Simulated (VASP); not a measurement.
# Cu (C2/m) in VASP: single point with LDA

Aim: the single point of Cu with LDA.

All numbers are computed with VASP 6.6.1; they aren't measurements. Logs are shortened: lines on timing, memory, paths and dates and some standing lists are left out, and cuts for length are marked.

## Step 1: The cell of the first run

The typed cell holds 2 atoms: a = 3.745 Å, b = 3.745 Å, c = 2.448 Å, α = 90.00°, β = 139.83°, γ = 90.00°.

## Step 2: Single point, LDA

The input, INCAR:

```
ALGO = Normal
EDIFF = 1E-6
ENCUT = 820
GGA_COMPAT = False
ISIF = 2
ISMEAR = 0
LASPH = True
LCHARG = False
LREAL = False
LWAVE = False
NBANDS = 26
NELM = 120
PREC = Accurate
SIGMA = 0.1
```

The input, KPOINTS:

```
k-points
0
Gamma
  9 9 21
```

The input, POSCAR:

```
Cu
1.0
    3.7454359570      0.0000000000      0.0028519081
    0.0000000000      3.7454370428      0.0000000000
   -1.8714754268      0.0000000000      1.5775885555
Cu
2
Direct
    0.0000000000      0.0000000000      0.0000000000
    0.5000000000      0.5000000000      0.0000000000
```

Potentials or basis: VASP PAW LDA potentials, release 64 (Cu_sv_GW).

Run with:

```
cat potpaw_LDA.64/Cu_sv_GW/POTCAR > POTCAR
mpirun -np 1 vasp_std > vasp.out
```

OUTCAR:

```text
EDIFF = 1E-6
   ENCUT = 820
   ISIF = 2
   ISMEAR = 0
   LASPH = True
   LREAL = False
   NELM = 120
   PREC = Accurate

 ion  position               nearest neighbor table
   1  0.000  0.000  0.000-   2 2.45   2 2.45   2 2.45   2 2.45   2 2.65   2 2.65   2 2.65   2 2.65

   2  0.500  0.500  0.000-   1 2.45   1 2.45   1 2.45   1 2.45   1 2.65   1 2.65   1 2.65   1 2.65

  LATTYP: Found a simple monoclinic cell.
 ALAT       =     2.4476940012
 B/A-ratio  =     1.5301900650
 C/A-ratio  =     1.0015272576
 COS(beta)  =    -0.1689543568

  Lattice vectors:

 A1 = (  -1.8714754268,   0.0000000000,   1.5775885555)
 A2 = (   0.0000000000,  -3.7454370428,   0.0000000000)
 A3 = (   1.8739605302,   0.0000000000,   1.5804404636)

Analysis of symmetry for initial positions (statically):
=====================================================================
 Subroutine PRICEL returns following result:

  LATTYP: Found a base centered monoclinic cell.
 ALAT       =     3.1580299969
 B/A-ratio  =     1.1860042642
 C/A-ratio  =     0.7750699023
 COS(beta)  =    -0.6439184689

  Lattice vectors:

 A1 = (  -0.0012425517,   1.8727185214,  -1.5790145095)
 A2 = (  -0.0012425517,  -1.8727185214,  -1.5790145095)
 A3 = (  -1.8714754268,   0.0000000000,   1.5775885555)

   2 primitive cells build up your supercell.

 Routine SETGRP: Setting up the symmetry group for a
 simple monoclinic supercell.

 Subroutine GETGRP returns: Found  4 space group operations
 (whereof  4 operations were pure point group operations)
 out of a pool of  4 trial point group operations.

The static configuration has the point symmetry C_2h.

Analysis of symmetry for dynamics (positions and initial velocities):
=====================================================================
 Subroutine PRICEL returns following result:

  LATTYP: Found a base centered monoclinic cell.
 ALAT       =     3.1580299969
 B/A-ratio  =     1.1860042642
 C/A-ratio  =     0.7750699023
 COS(beta)  =    -0.6439184689

  Lattice vectors:

 A1 = (  -0.0012425517,   1.8727185214,  -1.5790145095)
 A2 = (  -0.0012425517,  -1.8727185214,  -1.5790145095)
 A3 = (  -1.8714754268,   0.0000000000,   1.5775885555)

   2 primitive cells build up your supercell.

 Routine SETGRP: Setting up the symmetry group for a
 simple monoclinic supercell.

 Subroutine GETGRP returns: Found  4 space group operations
 (whereof  4 operations were pure point group operations)
 out of a pool of  4 trial point group operations.

The dynamic configuration has the point symmetry C_2h.

 Subroutine INISYM returns: Found  4 space group operations
 (whereof  4 operations are pure point group operations),
 and found     2 'primitive' translations

----------------------------------------------------------------------------------------

                                     Primitive cell

  volume of cell :      11.0754

  direct lattice vectors                    reciprocal lattice vectors
    -0.001242552  1.872718521 -1.579014510    -0.266750665  0.266991539 -0.316443291
    -0.001242552 -1.872718521 -1.579014510    -0.266750665 -0.266991539 -0.316443291
    -1.871475427  0.000000000  1.577588555    -0.533983553  0.000000000  0.000420200

  length of vectors
     2.449563844  2.449563844  2.447694001     0.492520818  0.492520818  0.533983718

  position of ions in fractional coordinates (direct lattice)
     0.000000000  0.000000000  0.000000000

  ion indices of the primitive-cell ions
   primitive index   ion index
                 1           1

----------------------------------------------------------------------------------------

 KPOINTS: k-points

Automatic generation of k-mesh.
 Grid dimensions read from file:
 generate k-points for:    9    9   21

 Generating k-lattice:

  Cartesian coordinates                     Fractional coordinates (reciprocal lattice)
     0.029638963  0.000000000  0.035160366     0.111111111  0.000000000  0.000000000
     0.000000000  0.029665727  0.000000000     0.000000000  0.111111111  0.000000000
    -0.000022963  0.000000000  0.030157466     0.000000000  0.000000000  0.047619048

  Length of vectors
     0.045986079  0.029665727  0.030157475

  Shift w.r.t. Gamma in fractional coordinates (k-lattice)
     0.000000000  0.000000000  0.000000000

 Subroutine IBZKPT returns following result:
 ===========================================

 Found    475 irreducible k-points:

 Following reciprocal coordinates:
            Coordinates               Weight
  0.000000  0.000000  0.000000      1.000000
  0.111111  0.000000 -0.000000      2.000000
  0.222222  0.000000  0.000000      2.000000
  0.333333  0.000000 -0.000000      2.000000
  0.444444  0.000000  0.000000      2.000000
  0.000000  0.111111  0.000000      2.000000
[... 16 lines left out ...]
  0.222222  0.444444  0.000000      4.000000
  0.333333  0.444444 -0.000000      4.000000
 [... further k-points ...]
   k-points           NKPTS =    475   k-points in BZ     NKDIM =    475   number of bands    NBANDS=     26
   number of dos      NEDOS =    301   number of ions     NIONS =      2
   total plane-waves  NPLWV =  31104
   dimension x,y,z NGX =    36 NGY =   36 NGZ =   24
   dimension x,y,z NGXF=    72 NGYF=   72 NGZF=   48
   ions per type =               2
   NGX,Y,Z   is equivalent  to a cutoff of  15.98, 15.98, 16.30 a.u.
   NGXF,Y,Z  is equivalent  to a cutoff of  31.96, 31.96, 32.60 a.u.
 SYSTEM =  unknown system
   PREC   = accura    normal or accurate (medium, high low for compatibility)
   ISTART =      0    job   : 0-new  1-cont  2-samecut
   ICHARG =      2    charge: 1-file 2-atom 10-const
   ISPIN  =      1    spin polarized calculation?
   LNONCOLLINEAR =      F non collinear calculations
   LSORBIT =      F    spin-orbit coupling
   LASPH  =      T    aspherical Exc in radial PAW
   ENCUT  =  820.0 eV  60.27 Ry    7.76 a.u.   8.75  8.75  5.72*2*pi/ulx,y,z
   NELM   =    120;   NELMIN=  2; NELMDL= -5     # of ELM steps
   EDIFF  = 0.1E-05   stopping-criterion for ELM
   LREAL  =      F    real-space projection
   EDIFFG = 0.1E-04   stopping-criterion for IOM
   NSW    =      0    number of steps for IOM
   IBRION =     -1    ionic relax: 0-MD 1-quasi-New 2-CG
   NFREE  =      0    steps in history (QN), initial steepest desc. (CG)
   ISIF   =      2    stress and relaxation
   ISYM   =      2    0-nonsym 1-usesym 2-fastsym
   POTIM  = 0.5000    time-step for ionic-motion
   TEBEG  =    0.0;   TEEND  =   0.0 temperature during run
   PSTRESS=    0.0 pullay stress
   NELECT =      38.0000    total number of electrons
   NUPDOWN=      -1.0000    fix difference up-down
   EMIN   =  10.00;   EMAX   =-10.00  energy-range for DOS
   EFERMI =   0.00;   METHOD = LEGACY
   ISMEAR =     0;   SIGMA  =   0.10  broadening in eV -4-tet -1-fermi 0-gaus
   EFERMI_NEDOS =   21; number of points for ismear=-14 and -15
   IALGO  =     38    algorithm
   IMIX   =      4    mixing-type and parameters
     AMIX     =   0.40;   BMIX     =  1.00
     AMIX_MAG =   1.60;   BMIX_MAG =  1.00
  volume/ion in A,a.u.               =      11.08        74.74
  Fermi-wavevector in a.u.,A,eV,Ry     =   1.959773  3.703434 52.256038  3.840710
  Thomas-Fermi vector in A             =   2.985086
   LORBIT       =      0    0 simple, 1 ext, 2 COOP (PROOUT), +10 PAW based schemes
   GGA     = CA    functional components
   LHFCALC =     F    Hartree Fock is set to
   AEXX    =    0.0000 exact exchange contribution
   IVDW    =     0    specifies the selected vdW correction
   LEPSILON=     F    determine dielectric tensor
   LRPA    =     F    only Hartree local field effects (RPA)
 non-spin polarized calculation
 Gauss-broadening in eV      SIGMA  =   0.10
  energy-cutoff  :      820.00
  volume of cell :       22.15
 maximum number of plane-waves:      1205
   NGX = 17   NGY = 17   NGZ = 11

 number of electron      38.0000008 magnetization

 Free energy of the ion-electron system (eV)
  ---------------------------------------------------
  ext. energy  EPLUGINS =         0.00000000
  ---------------------------------------------------
  free energy    TOTEN  =        -9.67273518 eV

  energy without entropy =       -9.66927942  energy(sigma->0) =       -9.67100730

 E-fermi :   8.0492     XC(G=0): -14.2443

 val. band max:        8.0437679111   @ k =   0.1111   0.1111   0.4286
 cond. band min:       8.0576180301   @ k =   0.3333   0.4444   0.3333
 fundamental gap:      0.0138501190
 Fermi energy:         8.0491567245

 k-point     1 :       0.0000    0.0000    0.0000
  band No.  band energies     occupation
      1    -103.6511      2.00000
      2    -103.6270      2.00000
      3     -61.6708      2.00000
      4     -61.5884      2.00000
      5     -61.5497      2.00000
      6     -61.5325      2.00000
[... 18 lines left out ...]
     25      30.9713      0.00000
     26      31.8862      0.00000

 k-point     2 :       0.1111    0.0000   -0.0000
  band No.  band energies     occupation
      1    -103.6491      2.00000
      2    -103.6265      2.00000
      3     -61.6655      2.00000
      4     -61.5914      2.00000
      5     -61.5545      2.00000
      6     -61.5411      2.00000
[... 18 lines left out ...]
     25      29.8516      0.00000
     26      31.2087      0.00000

 k-point     3 :       0.2222    0.0000    0.0000
  band No.  band energies     occupation
      1    -103.6444      2.00000
      2    -103.6259      2.00000
      3     -61.6510      2.00000
      4     -61.6070      2.00000
      5     -61.5722      2.00000
      6     -61.5582      2.00000
[... 18 lines left out ...]
     25      26.9055      0.00000
     26      30.1997      0.00000

 k-point     4 :       0.3333    0.0000   -0.0000
  band No.  band energies     occupation
      1    -103.6380      2.00000
      2    -103.6261      2.00000
      3     -61.6302      2.00000
      4     -61.6297      2.00000
      5     -61.6090      2.00000
      6     -61.5603      2.00000
[... 18 lines left out ...]
     25      25.6216      0.00000
     26      31.0572      0.00000

 k-point     5 :       0.4444    0.0000    0.0000
  band No.  band energies     occupation
      1    -103.6320      2.00000
      2    -103.6280      2.00000
      3     -61.6437      2.00000
      4     -61.6364      2.00000
      5     -61.6049      2.00000
      6     -61.5808      2.00000
[... 18 lines left out ...]
     25      26.9841      0.00000
     26      28.7280      0.00000

 k-point     6 :       0.0000    0.1111    0.0000
  band No.  band energies     occupation
      1    -103.6503      2.00000
      2    -103.6276      2.00000
      3     -61.6667      2.00000
      4     -61.5863      2.00000
      5     -61.5490      2.00000
      6     -61.5366      2.00000
[... 427 lines left out ...]
 k-point    21 :       0.0000    0.4444    0.0000
  band No.  band energies     occupation
      1    -103.6409      2.00000
      2    -103.6367      2.00000
      3     -61.6136      2.00000
      4     -61.5896      2.00000
      5     -61.5628      2.00000
      6     -61.5520      2.00000
[... 18 lines left out ...]
     25      27.6420      0.00000
     26      28.1520      0.00000

 k-point    22 :       0.1111    0.4444   -0.0000
  band No.  band energies     occupation
      1    -103.6397      2.00000
      2    -103.6357      2.00000
      3     -61.6186      2.00000
      4     -61.5981      2.00000
      5     -61.5614      2.00000
      6     -61.5500      2.00000
[... 18 lines left out ...]
     25      26.5374      0.00000
     26      28.0475      0.00000

 k-point    23 :       0.2222    0.4444    0.0000
  band No.  band energies     occupation
      1    -103.6366      2.00000
      2    -103.6335      2.00000
      3     -61.6345      2.00000
      4     -61.6209      2.00000
      5     -61.5656      2.00000
      6     -61.5570      2.00000
[... 18 lines left out ...]
     25      27.0780      0.00000
     26      28.3394      0.00000

 k-point    24 :       0.3333    0.4444   -0.0000
  band No.  band energies     occupation
      1    -103.6330      2.00000
      2    -103.6309      2.00000
      3     -61.6573      2.00000
      4     -61.6503      2.00000
      5     -61.5713      2.00000
      6     -61.5649      2.00000
[... 18 lines left out ...]
     25      27.7936      0.00000
     26      28.6283      0.00000

 [... further k-points ...]

------------------------ aborting loop because EDIFF is reached ----------------------------------------

  FORCE on cell =-STRESS in cart. coord.  units (eV):
  Direction    XX          YY          ZZ          XY          YZ          ZX
  --------------------------------------------------------------------------------------
  -------------------------------------------------------------------------------------
  Total       -0.6336599     -0.6546563     -0.0974519      0.0000000      0.0000000     -0.0045129
  in kB      -45.8327685    -47.3514428     -7.0487163      0.0000000      0.0000000     -0.3264200
  external PRESSURE =     -33.4109759 kB  Pullay stress =       0.0000000 kB

 VOLUME and BASIS-vectors are now :
 -----------------------------------------------------------------------------
  energy-cutoff  :      820.00
  volume of cell :       22.15
      direct lattice vectors                 reciprocal lattice vectors
     3.745435957  0.000000000  0.002851908     0.266750665  0.000000000  0.316443291
     0.000000000  3.745437043  0.000000000     0.000000000  0.266991539  0.000000000
    -1.871475427  0.000000000  1.577588555    -0.000482222  0.000000000  0.633306783

 POSITION                                       TOTAL-FORCE (eV/Angst)
 -----------------------------------------------------------------------------------
      0.00000      0.00000      0.00000         0.000000     -0.000000      0.000000
      1.87272      1.87272      0.00143        -0.000000      0.000000     -0.000000
 -----------------------------------------------------------------------------------
    total drift:                               -0.000000      0.000000      0.000000

  FREE ENERGIE OF THE ION-ELECTRON SYSTEM (eV)
  ---------------------------------------------------
  free  energy   TOTEN  =        -9.6727351779 eV

  energy  without entropy=       -9.6692794228  energy(sigma->0) =       -9.67100730
```

It took 3.7 min on 1 thread of Intel Xeon 6975P-C (Granite Rapids), shared host; peak memory 0.59 GiB.

Results:

```
Free energy            : -9.6727 eV
Pressure               : -3.3 GPa
Band gap on the k mesh : zero (bands 19 and 20 overlap by 6.63 eV)
```

Caveat: the cell stands under tension.
